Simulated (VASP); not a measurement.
# Cs (P6_3/mmc) in VASP: further runs

The runs below take Cs through single point, with PBE.

All numbers are computed with VASP 6.6.1; they aren't measurements. Logs are shortened: lines on timing, memory, paths and dates and some standing lists are left out, and cuts for length are marked.

**1. The cell of the first run**

The structure is hexagonal, space group P6_3/mmc (No. 194). Conventional cell: a = 5.481 Å, b = 5.481 Å, c = 8.982 Å, α = 90.00°, β = 90.00°, γ = 120.00°.

This isn't the form of Cs at room conditions, which is bcc.

**2. Single point, PBE**

Contents of INCAR:

```
SYSTEM = Cs
ALGO = Normal ; EDIFF = 1E-6
ENCUT = 520 ; GGA = PE
ISIF = 2 ; ISMEAR = -1
LASPH = .True. ; LCHARG = .False.
LREAL = .False. ; LWAVE = .False.
NBANDS = 16 ; NELM = 100
PREC = Accurate ; SIGMA = 0.1
```

Contents of KPOINTS:

```
k-points
0
Gamma
  7 7 4
  0 0 0
```

Contents of POSCAR:

```
Cs
1.0
    5.4808881778      0.0000000000      0.0000000000
   -2.7404440889      4.7465883973      0.0000000000
    0.0000000000      0.0000000000      8.9819958619
Cs
2
Direct
    0.3333333333      0.6666666667      0.2500000000
    0.6666666667      0.3333333333      0.7500000000
```

Potentials or basis: VASP PAW PBE potentials, release 64 (Cs_sv).

Started as:

```bash
> cat potpaw_PBE.64/Cs_sv/POTCAR > POTCAR
> mpirun -np 1 vasp_std > vasp.out
```

OUTCAR:

```text
SYSTEM = Cs
   EDIFF = 1E-6
   ENCUT = 520
   GGA = PE
   ISIF = 2
   ISMEAR = -1
   LASPH = .True.
   LREAL = .False.
   NELM = 100
   PREC = Accurate

 ion  position               nearest neighbor table
   1  0.333  0.667  0.250-
   2  0.667  0.333  0.750-

  LATTYP: Found a hexagonal cell.
 ALAT       =     5.4808881778
 C/A-ratio  =     1.6387847317

  Lattice vectors:

 A1 = (   5.4808881778,   0.0000000000,   0.0000000000)
 A2 = (  -2.7404440889,   4.7465883973,   0.0000000000)
 A3 = (   0.0000000000,   0.0000000000,   8.9819958619)

Analysis of symmetry for initial positions (statically):
=====================================================================
 Subroutine PRICEL returns:
 Original cell was already a primitive cell.

 Routine SETGRP: Setting up the symmetry group for a
 hexagonal supercell.

 Subroutine GETGRP returns: Found 24 space group operations
 (whereof 12 operations were pure point group operations)
 out of a pool of 24 trial point group operations.

The static configuration has the point symmetry D_3d.
 The point group associated with its full space group is D_6h.

Analysis of symmetry for dynamics (positions and initial velocities):
=====================================================================
 Subroutine PRICEL returns:
 Original cell was already a primitive cell.

 Routine SETGRP: Setting up the symmetry group for a
 hexagonal supercell.

 Subroutine GETGRP returns: Found 24 space group operations
 (whereof 12 operations were pure point group operations)
 out of a pool of 24 trial point group operations.

The dynamic configuration has the point symmetry D_3d.
 The point group associated with its full space group is D_6h.

 Subroutine INISYM returns: Found 24 space group operations
 (whereof 12 operations are pure point group operations),
 and found     1 'primitive' translations

----------------------------------------------------------------------------------------

                                     Primitive cell

  volume of cell :     233.6713

  direct lattice vectors                    reciprocal lattice vectors
     5.480888178  0.000000000  0.000000000     0.182452181  0.105338816  0.000000000
    -2.740444089  4.746588397  0.000000000     0.000000000  0.210677631  0.000000000
     0.000000000  0.000000000  8.981995862     0.000000000  0.000000000  0.111333830

  length of vectors
     5.480888178  5.480888178  8.981995862     0.210677631  0.210677631  0.111333830

  position of ions in fractional coordinates (direct lattice)
     0.333333333  0.666666667  0.250000000
     0.666666667  0.333333333  0.750000000

  ion indices of the primitive-cell ions
   primitive index   ion index
                 1           1
                 2           2

----------------------------------------------------------------------------------------

 KPOINTS: k-points

Automatic generation of k-mesh.
 Grid dimensions read from file:
 generate k-points for:    7    7    4

 Generating k-lattice:

  Cartesian coordinates                     Fractional coordinates (reciprocal lattice)
     0.026064597  0.015048402  0.000000000     0.142857143 -0.000000000  0.000000000
     0.000000000  0.030096804  0.000000000     0.000000000  0.142857143  0.000000000
     0.000000000  0.000000000  0.027833457     0.000000000  0.000000000  0.250000000

  Length of vectors
     0.030096804  0.030096804  0.027833457

  Shift w.r.t. Gamma in fractional coordinates (k-lattice)
     0.000000000  0.000000000  0.000000000

 Subroutine IBZKPT returns following result:
 ===========================================

 Found     24 irreducible k-points:

 Following reciprocal coordinates:
            Coordinates               Weight
  0.000000  0.000000  0.000000      1.000000
  0.142857  0.000000  0.000000      6.000000
  0.285714  0.000000  0.000000      6.000000
  0.428571 -0.000000  0.000000      6.000000
  0.142857  0.142857  0.000000      6.000000
  0.285714  0.142857  0.000000     12.000000
[... 16 lines left out ...]
  0.428571  0.142857  0.500000      6.000000
  0.285714  0.285714  0.500000      6.000000
   k-points           NKPTS =     24   k-points in BZ     NKDIM =     24   number of bands    NBANDS=     16
   number of dos      NEDOS =    301   number of ions     NIONS =      2
   total plane-waves  NPLWV = 123480
   dimension x,y,z NGX =    42 NGY =   42 NGZ =   70
   dimension x,y,z NGXF=    84 NGYF=   84 NGZF=  140
   ions per type =               2
   NGX,Y,Z   is equivalent  to a cutoff of  12.74, 12.74, 12.96 a.u.
   NGXF,Y,Z  is equivalent  to a cutoff of  25.48, 25.48, 25.91 a.u.
 SYSTEM =  Cs
   PREC   = accura    normal or accurate (medium, high low for compatibility)
   ISTART =      0    job   : 0-new  1-cont  2-samecut
   ICHARG =      2    charge: 1-file 2-atom 10-const
   ISPIN  =      1    spin polarized calculation?
   LNONCOLLINEAR =      F non collinear calculations
   LSORBIT =      F    spin-orbit coupling
   LASPH  =      T    aspherical Exc in radial PAW
   ENCUT  =  520.0 eV  38.22 Ry    6.18 a.u.  10.19 10.19 16.70*2*pi/ulx,y,z
   NELM   =    100;   NELMIN=  2; NELMDL= -5     # of ELM steps
   EDIFF  = 0.1E-05   stopping-criterion for ELM
   LREAL  =      F    real-space projection
   EDIFFG = 0.1E-04   stopping-criterion for IOM
   NSW    =      0    number of steps for IOM
   IBRION =     -1    ionic relax: 0-MD 1-quasi-New 2-CG
   NFREE  =      0    steps in history (QN), initial steepest desc. (CG)
   ISIF   =      2    stress and relaxation
   ISYM   =      2    0-nonsym 1-usesym 2-fastsym
   POTIM  = 0.5000    time-step for ionic-motion
   TEBEG  =    0.0;   TEEND  =   0.0 temperature during run
   PSTRESS=    0.0 pullay stress
   NELECT =      18.0000    total number of electrons
   NUPDOWN=      -1.0000    fix difference up-down
   EMIN   =  10.00;   EMAX   =-10.00  energy-range for DOS
   EFERMI =   0.00;   METHOD = LEGACY
   ISMEAR =    -1;   SIGMA  =   0.10  broadening in eV -4-tet -1-fermi 0-gaus
   EFERMI_NEDOS =   21; number of points for ismear=-14 and -15
   IALGO  =     38    algorithm
   IMIX   =      4    mixing-type and parameters
     AMIX     =   0.40;   BMIX     =  1.00
     AMIX_MAG =   1.60;   BMIX_MAG =  1.00
  volume/ion in A,a.u.               =     116.84       788.45
  Fermi-wavevector in a.u.,A,eV,Ry     =   0.696569  1.316324  6.601653  0.485208
  Thomas-Fermi vector in A             =   1.779655
   LORBIT       =      0    0 simple, 1 ext, 2 COOP (PROOUT), +10 PAW based schemes
   GGA     = PE    functional components
   LHFCALC =     F    Hartree Fock is set to
   AEXX    =    0.0000 exact exchange contribution
   IVDW    =     0    specifies the selected vdW correction
   LEPSILON=     F    determine dielectric tensor
   LRPA    =     F    only Hartree local field effects (RPA)
 non-spin polarized calculation
  energy-cutoff  :      520.00
  volume of cell :      233.67
 maximum number of plane-waves:      6315
 NGX is ok and might be reduce to    42

 number of electron      18.0000003 magnetization

 Free energy of the ion-electron system (eV)
  ---------------------------------------------------
  ext. energy  EPLUGINS =         0.00000000
  ---------------------------------------------------
  free energy    TOTEN  =        -1.74589637 eV

  energy without entropy =       -1.66760176  energy(sigma->0) =       -1.70674907

 E-fermi :   0.4136     XC(G=0):  -5.3658

 val. band max:        0.3811518316   @ k =   0.0000   0.0000   0.0000
 cond. band min:       0.4177680926   @ k =   0.1429   0.1429   0.2500
 fundamental gap:      0.0366162610
 Fermi energy:         0.4136427475

 k-point     1 :       0.0000    0.0000    0.0000
  band No.  band energies     occupation
      1     -23.4452      2.00000
      2     -23.4397      2.00000
      3     -10.3195      2.00000
      4     -10.2095      2.00000
      5     -10.2095      2.00000
      6     -10.1922      2.00000
[... 8 lines left out ...]
     15       3.1066      0.00000
     16       3.1066      0.00000

 k-point     2 :       0.1429    0.0000    0.0000
  band No.  band energies     occupation
      1     -23.4442      2.00000
      2     -23.4392      2.00000
      3     -10.3114      2.00000
      4     -10.2282      2.00000
      5     -10.2153      2.00000
      6     -10.2115      2.00000
[... 8 lines left out ...]
     15       3.0817      0.00000
     16       3.0880      0.00000

 k-point     3 :       0.2857    0.0000    0.0000
  band No.  band energies     occupation
      1     -23.4419      2.00000
      2     -23.4382      2.00000
      3     -10.2905      2.00000
      4     -10.2705      2.00000
      5     -10.2532      2.00000
      6     -10.2278      2.00000
[... 8 lines left out ...]
     15       2.9352      0.00000
     16       3.4643      0.00000

 k-point     4 :       0.4286   -0.0000    0.0000
  band No.  band energies     occupation
      1     -23.4399      2.00000
      2     -23.4377      2.00000
      3     -10.3045      2.00000
      4     -10.2852      2.00000
      5     -10.2677      2.00000
      6     -10.2375      2.00000
[... 8 lines left out ...]
     15       2.7478      0.00000
     16       3.8633      0.00000

 k-point     5 :       0.1429    0.1429    0.0000
  band No.  band energies     occupation
      1     -23.4426      2.00000
      2     -23.4385      2.00000
      3     -10.2968      2.00000
      4     -10.2524      2.00000
      5     -10.2469      2.00000
      6     -10.2213      2.00000
[... 8 lines left out ...]
     15       2.9152      0.00000
     16       3.2719      0.00000

 k-point     6 :       0.2857    0.1429    0.0000
  band No.  band energies     occupation
      1     -23.4404      2.00000
      2     -23.4378      2.00000
      3     -10.2873      2.00000
      4     -10.2742      2.00000
      5     -10.2738      2.00000
      6     -10.2398      2.00000
[... 8 lines left out ...]
     15       2.5865      0.00000
     16       3.5210      0.00000

 k-point     7 :       0.4286    0.1429    0.0000
  band No.  band energies     occupation
      1     -23.4392      2.00000
      2     -23.4377      2.00000
      3     -10.3036      2.00000
      4     -10.2842      2.00000
      5     -10.2584      2.00000
      6     -10.2494      2.00000
[... 8 lines left out ...]
     15       2.4794      0.00000
     16       3.5329      0.00000

 k-point     8 :       0.2857    0.2857    0.0000
  band No.  band energies     occupation
      1     -23.4388      2.00000
      2     -23.4378      2.00000
      3     -10.2905      2.00000
      4     -10.2775      2.00000
      5     -10.2603      2.00000
      6     -10.2529      2.00000
[... 8 lines left out ...]
     15       2.4123      0.00000
     16       3.2252      0.00000

 k-point     9 :       0.0000    0.0000    0.2500
  band No.  band energies     occupation
      1     -23.4443      2.00000
      2     -23.4405      2.00000
      3     -10.3014      2.00000
      4     -10.2114      2.00000
      5     -10.2070      2.00000
      6     -10.2070      2.00000
[... 8 lines left out ...]
     15       2.9791      0.00000
     16       2.9791      0.00000
[... 172 lines left out ...]
 k-point    19 :       0.2857    0.0000    0.5000
  band No.  band energies     occupation
      1     -23.4401      2.00000
      2     -23.4401      2.00000
      3     -10.2832      2.00000
      4     -10.2832      2.00000
      5     -10.2265      2.00000
      6     -10.2265      2.00000
[... 8 lines left out ...]
     15       3.1637      0.00000
     16       3.1637      0.00000

 k-point    20 :       0.4286   -0.0000    0.5000
  band No.  band energies     occupation
      1     -23.4388      2.00000
      2     -23.4388      2.00000
      3     -10.3112      2.00000
      4     -10.3112      2.00000
      5     -10.2265      2.00000
      6     -10.2265      2.00000
[... 8 lines left out ...]
     15       3.2279      0.00000
     16       3.2279      0.00000

 k-point    21 :       0.1429    0.1429    0.5000
  band No.  band energies     occupation
      1     -23.4405      2.00000
      2     -23.4405      2.00000
      3     -10.2731      2.00000
      4     -10.2731      2.00000
      5     -10.2261      2.00000
      6     -10.2261      2.00000
[... 8 lines left out ...]
     15       3.0483      0.00000
     16       3.0483      0.00000

 k-point    22 :       0.2857    0.1429    0.5000
  band No.  band energies     occupation
      1     -23.4391      2.00000
      2     -23.4391      2.00000
      3     -10.2975      2.00000
      4     -10.2975      2.00000
      5     -10.2375      2.00000
      6     -10.2375      2.00000
[... 8 lines left out ...]
     15       3.0350      0.00000
     16       3.0350      0.00000

 k-point    23 :       0.4286    0.1429    0.5000
  band No.  band energies     occupation
      1     -23.4384      2.00000
      2     -23.4384      2.00000
      3     -10.3095      2.00000
      4     -10.3095      2.00000
      5     -10.2433      2.00000
      6     -10.2433      2.00000
[... 8 lines left out ...]
     15       3.0830      0.00000
     16       3.0830      0.00000

 k-point    24 :       0.2857    0.2857    0.5000
  band No.  band energies     occupation
      1     -23.4383      2.00000
      2     -23.4383      2.00000
      3     -10.2981      2.00000
      4     -10.2981      2.00000
      5     -10.2613      2.00000
      6     -10.2613      2.00000
[... 8 lines left out ...]
     15       3.0551      0.00000
     16       3.0551      0.00000

------------------------ aborting loop because EDIFF is reached ----------------------------------------

  FORCE on cell =-STRESS in cart. coord.  units (eV):
  Direction    XX          YY          ZZ          XY          YZ          ZX
  --------------------------------------------------------------------------------------
  -------------------------------------------------------------------------------------
  Total       -0.0048364     -0.0048364      0.0010872      0.0000000      0.0000000      0.0000000
  in kB       -0.0331613     -0.0331613      0.0074544      0.0000000      0.0000000      0.0000000
  external PRESSURE =      -0.0196228 kB  Pullay stress =       0.0000000 kB

 VOLUME and BASIS-vectors are now :
 -----------------------------------------------------------------------------
  energy-cutoff  :      520.00
  volume of cell :      233.67
      direct lattice vectors                 reciprocal lattice vectors
     5.480888178  0.000000000  0.000000000     0.182452181  0.105338816  0.000000000
    -2.740444089  4.746588397  0.000000000     0.000000000  0.210677631  0.000000000
     0.000000000  0.000000000  8.981995862     0.000000000  0.000000000  0.111333830

 POSITION                                       TOTAL-FORCE (eV/Angst)
 -----------------------------------------------------------------------------------
     -0.00000      3.16439      2.24550        -0.000000     -0.000000      0.000000
      2.74044      1.58220      6.73650         0.000000      0.000000      0.000000
 -----------------------------------------------------------------------------------
    total drift:                               -0.000000      0.000000     -0.000000

  FREE ENERGIE OF THE ION-ELECTRON SYSTEM (eV)
  ---------------------------------------------------
  free  energy   TOTEN  =        -1.7458963691 eV

  energy  without entropy=       -1.6676017625  energy(sigma->0) =       -1.70674907
```

It took 37 s on 1 thread of AMD EPYC 9R45 (Zen 5), shared host; peak memory 0.31 GiB.

What came out:

```yaml
Free_energy: -1.7459 eV
Pressure: 0.0 GPa
Band_gap_on_the_k_mesh: zero (bands 9 and 10 overlap by 1.54 eV)
```

Levels at points of the mesh, in eV from the Fermi level:
```csv
k point,band 5,band 6,band 7,band 8,band 9,band 10,band 11,band 12,band 13,band 14
"(0.00, 0.00, 0.00)",-10.62,-10.61,-10.61,-10.61,-1.66,-0.03,0.74,2.38,2.38,2.40
"(0.00, 0.00, 0.50)",-10.61,-10.61,-10.61,-10.61,-1.06,-1.06,1.62,1.62,2.39,2.39
```

Caveat: spin-orbit coupling is left out, which moves the levels of the heavy elements.

(Part 1 of 2 ends here.)

The gap in the log of VASP goes by the Fermi energy; the results here count the filled bands.